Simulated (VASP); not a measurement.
Runs of VASP 6.6.1 on Al. The structure is that of space group Pm-3m (No. 221), or close to it. The cells are those of the table. 

```tsv
task	cell	k mesh	cutoff (eV)	smearing	gap on the mesh (eV)	pressure (GPa)
electric field gradients	a = 2.721 Å, 1 atom	15 × 15 × 15	400	fermi-dirac 0.05 eV	none	(a)
single point	a = 2.698 Å, 1 atom	15 × 15 × 15, shifted	500	gaussian 0.025 eV	none	1.6
single point	a = 2.698 Å, 1 atom	15 × 15 × 15	520	fermi-dirac 0.05 eV	none	1.6
electric field gradients	a = 2.698 Å, 1 atom	15 × 15 × 15	400	fermi-dirac 0.05 eV	none	1.6
electric field gradients	a = 2.765 Å, 1 atom	15 × 15 × 15	400	fermi-dirac 0.05 eV	none	-2.5
```

Alike in all rows: level PBE; potentials or basis VASP PAW PBE potentials, release 64 (Al); no spin polarisation.

Problem. Fill in the values left out.

Solution. (a) 0.0.

A gap of «none» marks levels without a gap at the run's occupations.

Timing: 4 timed runs behind this took 3.8 to 14 s of wall time each, on one MPI rank of AMD EPYC 7R13 or Intel Xeon 6975P-C (Granite Rapids). Launch command: `mpirun -np 1 vasp_std > vasp.out`. The hosts were shared, so the times are rough.
